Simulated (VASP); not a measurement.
# SrTiO3 (P4/mmm) in VASP: a series of runs

The runs below take SrTiO3 through single point, with r2SCAN, HSE06.

All numbers are computed with VASP 6.6.1; they aren't measurements. Logs are shortened: lines on timing, memory, paths and dates and some standing lists are left out, and cuts for length are marked.

### 1 The cell of the first run

Symmetry: P4/mmm, No. 123, tetragonal system. Conventional cell: a = 4.063 Å, b = 4.063 Å, c = 3.824 Å, α = 90.00°, β = 90.00°, γ = 90.00°. Within 3.9 Å of Sr (site symmetry 4/mmm) lie 12 O at 2.79 to 2.87 Å and 8 Ti at 3.45 Å and 2 Sr at 3.82 Å. Within 2.5 Å of Ti (site symmetry 4/mmm) lie 6 O at 1.91 to 2.03 Å. Within 2.5 Å of O (site symmetry 4/mmm) lie 2 Ti at 1.91 Å. Within 2.9 Å of O (site symmetry mmm) lie 2 Ti at 2.03 Å and 4 Sr at 2.79 Å and 8 O at 2.79 to 2.87 Å.

### 2 Single point, r2SCAN, non-collinear spin, zero start, spin-orbit coupling (epitaxial xy strain +4.0%)

POSCAR

```
SrTiO3
1.0
    4.0631255616      0.0000000000      0.0000000000
    0.0000000000      4.0631255616      0.0000000000
    0.0000000000      0.0000000000      3.8235624554
Sr Ti O
1 1 3
Direct
    0.0000000000      0.0000000000      0.0000000000
    0.5000000000      0.5000000000      0.5000000000
    0.5000000000      0.5000000000      0.0000000000
    0.5000000000      0.0000000000      0.5000000000
    0.0000000000      0.5000000000      0.5000000000
```

INCAR.step1

```
  PREC = Accurate
  ENCUT = 520
  ISMEAR = 0
  SIGMA = 0.01
  LREAL = False
  LASPH = True
  NELM = 150
  MAGMOM = 0 0 0 0 0 0 0 0 0 0 0 0 0 0 0
  LSORBIT = True
  GGA_COMPAT = False
  LMAXMIX = 4
  NBANDS = 55
  GGA = PE
  ALGO = Normal
  EDIFF = 1E-4
  LWAVE = True
  LCHARG = False
```

INCAR.step2

```
  PREC = Accurate
  ENCUT = 520
  EDIFF = 1E-6
  ISMEAR = 0
  SIGMA = 0.01
  LREAL = False
  LASPH = True
  NELM = 150
  ALGO = Normal
  ISIF = 2
  LWAVE = False
  LCHARG = False
  MAGMOM = 0 0 0 0 0 0 0 0 0 0 0 0 0 0 0
  LORBIT = 11
  LSORBIT = True
  GGA_COMPAT = False
  LORBMOM = True
  LMAXMIX = 4
  METAGGA = R2SCAN
  LMIXTAU = True
  NBANDS = 55
  ISTART = 1
```

KPOINTS

```
Automatic mesh
0
Gamma
  6 6 6
```

Potentials or basis: VASP PAW PBE potentials, release 64 (Sr_sv, Ti_sv, O).

Started as:

```
cat potpaw_PBE.64/Sr_sv/POTCAR potpaw_PBE.64/Ti_sv/POTCAR potpaw_PBE.64/O/POTCAR > POTCAR
cp INCAR.step1 INCAR
mpirun -np 1 vasp_ncl > vasp.out
cp INCAR.step2 INCAR
mpirun -np 1 vasp_ncl > vasp.out
```

OUTCAR:

```text
PREC = Accurate
   ENCUT = 520
   EDIFF = 1E-6
   ISMEAR = 0
   LREAL = False
   LASPH = True
   NELM = 150
   ISIF = 2
   LORBIT = 11
   LSORBIT = True
   METAGGA = R2SCAN
   ISTART = 1

 ion  position               nearest neighbor table
   1  0.000  0.000  0.000-   4 2.79   5 2.79   4 2.79   5 2.79   5 2.79   5 2.79   4 2.79   4 2.79
                             3 2.87   3 2.87   3 2.87   3 2.87   2 3.45   2 3.45   2 3.45   2 3.45
   2  0.500  0.500  0.500-   3 1.91   3 1.91   5 2.03   4 2.03   4 2.03   5 2.03   1 3.45   1 3.45
                             1 3.45   1 3.45   1 3.45   1 3.45   1 3.45   1 3.45
   3  0.500  0.500  0.000-   2 1.91   2 1.91   1 2.87   1 2.87   1 2.87   1 2.87
   4  0.500  0.000  0.500-   2 2.03   2 2.03   1 2.79   1 2.79   1 2.79   1 2.79
   5  0.000  0.500  0.500-   2 2.03   2 2.03   1 2.79   1 2.79   1 2.79   1 2.79

  LATTYP: Found a simple tetragonal cell.
 ALAT       =     4.0631255616
 C/A-ratio  =     0.9410396990

  Lattice vectors:

 A1 = (   4.0631255616,   0.0000000000,   0.0000000000)
 A2 = (   0.0000000000,   4.0631255616,   0.0000000000)
 A3 = (   0.0000000000,   0.0000000000,   3.8235624554)

Analysis of symmetry for initial positions (statically):
=====================================================================
 Subroutine PRICEL returns:
 Original cell was already a primitive cell.

 Routine SETGRP: Setting up the symmetry group for a
 simple tetragonal supercell.

 Subroutine GETGRP returns: Found 16 space group operations
 (whereof 16 operations were pure point group operations)
 out of a pool of 16 trial point group operations.

The static configuration has the point symmetry D_4h.

Analysis of symmetry for dynamics (positions and initial velocities):
=====================================================================
 Subroutine PRICEL returns:
 Original cell was already a primitive cell.

 Routine SETGRP: Setting up the symmetry group for a
 simple tetragonal supercell.

 Subroutine GETGRP returns: Found 16 space group operations
 (whereof 16 operations were pure point group operations)
 out of a pool of 16 trial point group operations.

The dynamic configuration has the point symmetry D_4h.

Analysis of structural, dynamic, and magnetic symmetry:
=====================================================================
 Subroutine PRICEL returns:
 Original cell was already a primitive cell.

 Routine SETGRP: Setting up the symmetry group for a
 simple tetragonal supercell.

 Subroutine GETGRP returns: Found 16 space group operations
 (whereof 16 operations were pure point group operations)
 out of a pool of 16 trial point group operations.

The overall configuration has the point symmetry D_4h.

 Subroutine INISYM returns: Found 16 space group operations
 (whereof 16 operations are pure point group operations),
 and found     1 'primitive' translations

----------------------------------------------------------------------------------------

                                     Primitive cell

  volume of cell :      63.1232

  direct lattice vectors                    reciprocal lattice vectors
     4.063125562  0.000000000  0.000000000     0.246115948  0.000000000  0.000000000
     0.000000000  4.063125562  0.000000000     0.000000000  0.246115948  0.000000000
     0.000000000  0.000000000  3.823562455     0.000000000  0.000000000  0.261536201

  length of vectors
     4.063125562  4.063125562  3.823562455     0.246115948  0.246115948  0.261536201

  position of ions in fractional coordinates (direct lattice)
     0.000000000  0.000000000  0.000000000
     0.500000000  0.500000000  0.500000000
     0.500000000  0.500000000  0.000000000
     0.500000000  0.000000000  0.500000000
     0.000000000  0.500000000  0.500000000

  ion indices of the primitive-cell ions
   primitive index   ion index
                 1           1
                 2           2
                 3           3
                 4           4
                 5           5

----------------------------------------------------------------------------------------

 KPOINTS: Automatic mesh
[... 125 lines left out ...]

 k-point     1 :       0.0000    0.0000    0.0000
  band No.  band energies     occupation
      1     -55.5407      1.00000
      2     -55.5407      1.00000
      3     -31.1423      1.00000
      4     -31.1423      1.00000
      5     -30.6665      1.00000
      6     -30.6665      1.00000
[... 1309 lines left out ...]
     51      11.8893      0.00000
     52      11.8893      0.00000

 [... further k-points ...]

 [bands above 52 left out]

------------------------ aborting loop because EDIFF is reached ----------------------------------------

  FORCE on cell =-STRESS in cart. coord.  units (eV):
  Direction    XX          YY          ZZ          XY          YZ          ZX
  --------------------------------------------------------------------------------------
  -------------------------------------------------------------------------------------
  Total       -4.7997468     -4.7997468      0.3755185      0.0000000      0.0000000      0.0000000
  in kB     -121.8260703   -121.8260703      9.5313245      0.0000000      0.0000000      0.0000000
  external PRESSURE =     -78.0402720 kB  Pullay stress =       0.0000000 kB

 VOLUME and BASIS-vectors are now :
 -----------------------------------------------------------------------------
  energy-cutoff  :      520.00
  volume of cell :       63.12
      direct lattice vectors                 reciprocal lattice vectors
     4.063125562  0.000000000  0.000000000     0.246115948  0.000000000  0.000000000
     0.000000000  4.063125562  0.000000000     0.000000000  0.246115948  0.000000000
     0.000000000  0.000000000  3.823562455     0.000000000  0.000000000  0.261536201

 POSITION                                       TOTAL-FORCE (eV/Angst)
 -----------------------------------------------------------------------------------
      0.00000      0.00000      0.00000         0.000000      0.000000      0.000000
      2.03156      2.03156      1.91178         0.000000      0.000000      0.000000
      2.03156      2.03156      0.00000         0.000000      0.000000      0.000000
      2.03156      0.00000      1.91178         0.000000      0.000000      0.000000
      0.00000      2.03156      1.91178         0.000000      0.000000      0.000000
 -----------------------------------------------------------------------------------
    total drift:                                0.000000      0.000000      0.000000

  FREE ENERGIE OF THE ION-ELECTRON SYSTEM (eV)
  ---------------------------------------------------
  free  energy   TOTEN  =       -63.2281185486 eV

  energy  without entropy=      -63.2281185486  energy(sigma->0) =      -63.22811855

 orbital moment (x)

 # of ion     p       d       tot
 ----------------------------------------
  1         0.000  -0.000  -0.000
  2         0.000  -0.000  -0.000
  3         0.000   0.000   0.000
  4         0.000   0.000   0.000
  5        -0.000   0.000  -0.000
 ----------------------------------------
            0.000  -0.000  -0.000

 orbital moment (y)

 # of ion     p       d       tot
 ----------------------------------------
  1        -0.000  -0.000  -0.000
  2        -0.000   0.000   0.000
  3        -0.000   0.000  -0.000
  4         0.000   0.000   0.000
  5        -0.000   0.000  -0.000
 ----------------------------------------
           -0.000   0.000   0.000

 orbital moment (z)

 # of ion     p       d       tot
 ----------------------------------------
  1         0.000   0.000   0.000
  2         0.000   0.000   0.000
  3         0.000   0.000   0.000
  4         0.000   0.000   0.000
  5         0.000   0.000   0.000
 ----------------------------------------
            0.000   0.000   0.000

 Spin-Orbit-Coupling matrix elements

 Ion:    1  E_soc:     -0.1612793
 l=   1
     0.0000000    -0.0268699    -0.0268526
    -0.0268699     0.0000000    -0.0268699
    -0.0268526    -0.0268699     0.0000000
 l=   2
     0.0000000    -0.0000034     0.0000000    -0.0000034    -0.0000113
    -0.0000034     0.0000000    -0.0000092    -0.0000039    -0.0000035
     0.0000000    -0.0000092     0.0000000    -0.0000092     0.0000000
    -0.0000034    -0.0000039    -0.0000092     0.0000000    -0.0000035
    -0.0000113    -0.0000035     0.0000000    -0.0000035     0.0000000
 l=   3
     0.0000000     0.0000000     0.0000000     0.0000000     0.0000000     0.0000000     0.0000000
     0.0000000     0.0000000     0.0000000     0.0000000     0.0000000     0.0000000     0.0000000
     0.0000000     0.0000000     0.0000000     0.0000000     0.0000000     0.0000000     0.0000000
     0.0000000     0.0000000     0.0000000     0.0000000     0.0000000     0.0000000     0.0000000
[... 69 lines left out ...]
 l=   2
     0.0000000     0.0000000     0.0000000     0.0000000     0.0000000
     0.0000000     0.0000000     0.0000000     0.0000000     0.0000000
     0.0000000     0.0000000     0.0000000     0.0000000     0.0000000
     0.0000000     0.0000000     0.0000000     0.0000000     0.0000000
     0.0000000     0.0000000     0.0000000     0.0000000     0.0000000
 l=   3
     0.0000000     0.0000000     0.0000000     0.0000000     0.0000000     0.0000000     0.0000000
     0.0000000     0.0000000     0.0000000     0.0000000     0.0000000     0.0000000     0.0000000
     0.0000000     0.0000000     0.0000000     0.0000000     0.0000000     0.0000000     0.0000000
     0.0000000     0.0000000     0.0000000     0.0000000     0.0000000     0.0000000     0.0000000
     0.0000000     0.0000000     0.0000000     0.0000000     0.0000000     0.0000000     0.0000000
     0.0000000     0.0000000     0.0000000     0.0000000     0.0000000     0.0000000     0.0000000
     0.0000000     0.0000000     0.0000000     0.0000000     0.0000000     0.0000000     0.0000000

 total charge

# of ion       s       p       d       tot
------------------------------------------
    1        1.995   5.891   0.165   8.051
    2        2.211   6.284   1.636  10.131
    3        1.573   3.519   0.000   5.092
    4        1.562   3.482   0.000   5.045
    5        1.562   3.482   0.000   5.045
--------------------------------------------------
tot          8.904  22.659   1.801  33.364

 magnetization (x)

# of ion       s       p       d       tot
------------------------------------------
    1        0.000   0.000   0.000   0.000
    2       -0.000   0.000   0.000  -0.000
    3       -0.000   0.000   0.000   0.000
    4        0.000   0.000   0.000   0.000
    5        0.000   0.000   0.000   0.000
--------------------------------------------------
tot          0.000   0.000   0.000   0.000

 magnetization (y)

# of ion       s       p       d       tot
------------------------------------------
    1        0.000  -0.000  -0.000   0.000
    2        0.000   0.000   0.000   0.000
    3        0.000   0.000   0.000   0.000
    4       -0.000  -0.000   0.000  -0.000
    5        0.000  -0.000   0.000  -0.000
--------------------------------------------------
tot          0.000  -0.000  -0.000  -0.000

 magnetization (z)

# of ion       s       p       d       tot
------------------------------------------
    1       -0.000   0.000  -0.000  -0.000
    2       -0.000  -0.000   0.000   0.000
    3       -0.000  -0.000   0.000  -0.000
    4        0.000  -0.000   0.000  -0.000
    5        0.000   0.000   0.000   0.000
--------------------------------------------------
tot         -0.000  -0.000   0.000  -0.000
```

Wall time 17 min (1 thread of Intel Xeon Platinum 8375C at 2.90GHz (Ice Lake), shared host); peak memory 0.44 GiB.

Results:

```yaml
Free_energy: -63.2281 eV
Pressure: -7.8 GPa
Net_moment: 0.00 μB per cell
Valence_electrons_inside_the_program's_atomic_spheres: Sr 8.05; Ti 10.13; O 5.09, 5.04 (each value once)
```

Moments on the atoms (μB; x, y, z):
```
Sr  0.00 0.00 0.00
Ti  0.00 0.00 0.00
O   0.00 0.00 0.00
O   0.00 0.00 0.00
O   0.00 0.00 0.00
```

Caveat: the cell differs from its parent crystal (epitaxial xy strain +4.0%); the stress differs along the axes, from -12 to 1 GPa; the PAW data sets were made with another functional, which shifts forces and pressure a little.

### 3 Single point, HSE06 (epitaxial xy strain +4.0%)

POSCAR is that of step 2.

INCAR.step1

```
  PREC = Accurate
  ENCUT = 520
  EDIFF = 1E-5
  ISMEAR = 0
  SIGMA = 0.01
  LREAL = False
  LASPH = True
  NELM = 100
  ALGO = Normal
  ISIF = 2
  LWAVE = True
  LCHARG = False
  NBANDS = 28
  GGA = PE
  KPAR = 4
```

INCAR.step2

```
  PREC = Accurate
  ENCUT = 520
  EDIFF = 1E-6
  ISMEAR = 0
  SIGMA = 0.01
  LREAL = False
  LASPH = True
  NELM = 100
  ALGO = Normal
  ISIF = 2
  LWAVE = False
  LCHARG = False
  GGA = PE
  LHFCALC = True
  HFSCREEN = 0.2079
  PRECFOCK = Fast
  NBANDS = 28
  ISTART = 1
  KPAR = 4
```

KPOINTS

```
Automatic mesh
0
Gamma
  4 4 4
```

Potentials or basis: VASP PAW PBE potentials, release 64 (Sr_sv, Ti_sv, O).

Started as:

```
cat potpaw_PBE.64/Sr_sv/POTCAR potpaw_PBE.64/Ti_sv/POTCAR potpaw_PBE.64/O/POTCAR > POTCAR
cp INCAR.step1 INCAR
mpirun -np 4 vasp_std > vasp.out
cp INCAR.step2 INCAR
mpirun -np 4 vasp_std > vasp.out
```

It took 9.3 min on 4 MPI ranks of Intel Xeon Platinum 8259CL at 2.50GHz (Skylake/Cascade Lake), shared host; peak memory 0.29 GiB.

It converged, with:

| Item | Value |
| --- | --- |
| Free energy | -48.3900 eV |
| Pressure | -9.6 GPa |
| Band gap on the k mesh | 3.09 eV (least direct gap 3.49 eV) |

Stress tensor (GPa, compression positive):
```
-13.78   0.00   0.00
  0.00 -13.78   0.00
  0.00   0.00  -1.33
```

Levels at points of the mesh, in eV from the valence-band top:
| k point | band 18 | band 19 | band 20 | band 21 | band 22 | band 23 |
| --- | --- | --- | --- | --- | --- | --- |
| (0.00, 0.00, 0.00) | -0.42 | -0.39 | -0.39 | 3.09 | 3.17 | 3.17 |
| (0.50, 0.00, 0.00) | -1.89 | -0.82 | -0.73 | 3.31 | 4.86 | 4.89 |
| (0.50, 0.50, 0.00) | -1.89 | -1.89 | -0.19 | 4.87 | 4.87 | 5.40 |
| (0.00, 0.00, 0.50) | -1.94 | -0.81 | -0.81 | 3.31 | 5.05 | 5.48 |
| (0.50, 0.00, 0.50) | -1.55 | -1.52 | -0.10 | 4.91 | 5.49 | 5.79 |
| (0.50, 0.50, 0.50) | -0.07 | 0.00 | 0.00 | 5.61 | 5.97 | 5.97 |

Caveat: the cell differs from its parent crystal (epitaxial xy strain +4.0%); the stress differs along the axes, from -14 to -1 GPa; the PAW data sets were made with another functional, which shifts forces and pressure a little.

### 4 Single point, HSE06 (epitaxial xy strain +3.0%)

Edit POSCAR of step 3 so:

```diff
@@ -2,5 +2,5 @@
 1.0
-    4.0631255616      0.0000000000      0.0000000000
-    0.0000000000      4.0631255616      0.0000000000
-    0.0000000000      0.0000000000      3.8235624554
+    4.0240570466      0.0000000000      0.0000000000
+    0.0000000000      4.0240570466      0.0000000000
+    0.0000000000      0.0000000000      3.8422348203
 Sr Ti O
```

INCAR.step1

```
PREC = Accurate
ENCUT = 520
EDIFF = 1E-5
ISMEAR = 0
SIGMA = 0.01
LREAL = F
LASPH = T
NELM = 80
ALGO = Normal
ISIF = 2
LWAVE = T
LCHARG = F
GGA = PE
NBANDS = 28
KPAR = 4
```

INCAR.step2

```
PREC = Accurate
ENCUT = 520
EDIFF = 1E-6
ISMEAR = 0
SIGMA = 0.01
LREAL = F
LASPH = T
NELM = 80
ALGO = Normal
ISIF = 2
LWAVE = F
LCHARG = F
GGA = PE
LHFCALC = T
HFSCREEN = 0.2079
PRECFOCK = Fast
ISTART = 1
NBANDS = 28
KPAR = 4
```

KPOINTS

```
regular mesh
0
Gamma
  4 4 4
```

Started as:

```
cat potpaw_PBE.64/Sr_sv/POTCAR potpaw_PBE.64/Ti_sv/POTCAR potpaw_PBE.64/O/POTCAR > POTCAR
cp INCAR.step1 INCAR
mpirun -np 4 vasp_std > vasp.out
cp INCAR.step2 INCAR
mpirun -np 4 vasp_std > vasp.out
```

Run time: 14 min. Hardware: 4 MPI ranks of Oxide Virtual Turin-like, shared host; peak memory 0.28 GiB.

The run converged. Its results:

```
Free energy            : -48.4818 eV
Pressure               : -7.8 GPa
Band gap on the k mesh : 3.13 eV (least direct gap 3.53 eV)
```

Stress tensor (GPa, compression positive):
```
-11.07   0.00   0.00
  0.00 -11.07   0.00
  0.00   0.00  -1.28
```

Levels at points of the mesh, in eV from the valence-band top:
| k point | band 17 | band 18 | band 19 | band 20 | band 21 | band 22 | band 23 | band 24 |
| --- | --- | --- | --- | --- | --- | --- | --- | --- |
| (0.00, 0.00, 0.00) | -1.09 | -0.42 | -0.40 | -0.40 | 3.13 | 3.19 | 3.19 | 5.18 |
| (0.50, 0.00, 0.00) | -2.19 | -1.94 | -0.82 | -0.75 | 3.34 | 4.98 | 5.00 | 5.42 |
| (0.50, 0.50, 0.00) | -2.01 | -1.85 | -1.85 | -0.18 | 4.99 | 4.99 | 5.53 | 6.69 |
| (0.00, 0.00, 0.50) | -2.51 | -1.99 | -0.82 | -0.82 | 3.34 | 5.20 | 5.46 | 5.46 |
| (0.50, 0.00, 0.50) | -1.96 | -1.60 | -1.57 | -0.09 | 5.02 | 5.47 | 5.82 | 6.20 |
| (0.50, 0.50, 0.50) | -3.65 | -0.06 | 0.00 | 0.00 | 5.74 | 6.01 | 6.01 | 8.30 |

Caveat: the cell differs from its parent crystal (epitaxial xy strain +3.0%); the stress differs along the axes, from -11 to -1 GPa; the PAW data sets were made with another functional, which shifts forces and pressure a little.

### 5 The runs side by side

```tsv
level	spin	cell	k mesh	grid for exact exchange (PRECFOCK)	share of exact exchange	screening parameter	gap on the mesh (eV)	pressure (GPa)
r2SCAN	non-collinear, zero start, SOC	a = 4.063, b = 4.063, c = 3.824 Å, 5 atoms	6 × 6 × 6	-	-	-	-	-7.8
HSE06	off	a = 4.063, b = 4.063, c = 3.824 Å, 5 atoms	4 × 4 × 4	Fast	0.25	0.2079 1/Å	3.09	-9.6
HSE06	off	a = 4.024, b = 4.024, c = 3.842 Å, 5 atoms	4 × 4 × 4	Fast	0.25	0.2079 1/Å	3.13	-7.8
```

Alike in all rows: task single point; potentials or basis VASP PAW PBE potentials, release 64 (Sr_sv, Ti_sv, O); cutoff (eV) 520; smearing gaussian 0.01 eV.

Caveats: the PAW data sets were made with another functional, which shifts forces and pressure a little; the stress differs along the axes, from -12 to 1 GPa (at least some runs); the stress differs along the axes, from -14 to -1 GPa (at least some runs); the stress differs along the axes, from -11 to -1 GPa (at least some runs).

Absolute energies hang on the potentials; compare differences alone.
